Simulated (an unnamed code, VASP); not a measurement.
LiTaH4 in VASP and in the unnamed code

```
CELL_PARAMETERS angstrom
3.79051 0.00000 0.00000
0.00000 3.79051 0.00000
0.00000 0.00000 5.86762
ATOMIC_POSITIONS crystal
Li 0.50000 0.50000 0.50000
Ta 0.00000 0.00000 0.00000
H 0.00000 0.00000 0.67374
H 0.50000 0.00000 0.00000
H 0.00000 0.50000 0.00000
H 0.00000 0.00000 0.32626
```

Alike in both runs: task relaxation of cell and atoms; functional PBE; k mesh 4 × 4 × 4; occupations gaussian, width 0.1 eV; no spin polarisation.

```csv
,VASP,unnamed code
version,VASP 6.6.1,unnamed code
potentials or method,"VASP PAW PBE potentials, release 64 (Li_sv, Ta_pv, H), cutoff 600 eV","scalar-relativistic, plane waves, PAW"
valence electrons in the cell,18,20
```

|  | VASP | unnamed code | unnamed code less VASP |
| --- | --- | --- | --- |
| gap on the k mesh at the Fermi level, each at its own relaxed structure (eV) | none | none | - |
| relaxed volume (Å³/atom) | 11.93 | 11.85 | -0.083 |
| relaxed cell length with the largest relative difference (Å) | 5.742 | 5.709 | -0.0332 |

A gap of «none» marks a metal or a gap that the smearing closes. VASP's potentials hold 18 valence electrons a cell and the unnamed code's 20, so a difference there can come from the potentials and not from the codes.

The k mesh is coarse, so the values compare programs but aren't converged. Spin-orbit coupling is off throughout. Noted on VASP's run: the cutoff is short for stress, so the pressure is rough; the volume moved by over 15 %.

Time and hardware:

|  | VASP | unnamed code |
| --- | --- | --- |
| wall time | not given | 8.7 s |
| run on | 1 core | 1 thread |
| processor | Intel Xeon 6975P-C (Granite Rapids) | Arm Neoverse V2 |
| launch command | `mpirun -np 1 vasp_std > vasp.out` | `dft run input.yaml --threads 1 --pin off --max-ram 2048MiB --backend cpu --events-out ev --progress --plain --runs-dir out` |

Each time is that of a single run on a shared host, so it is rough. The unnamed code's time covers its whole relaxation, of 6 steps. The unnamed code was a development build.
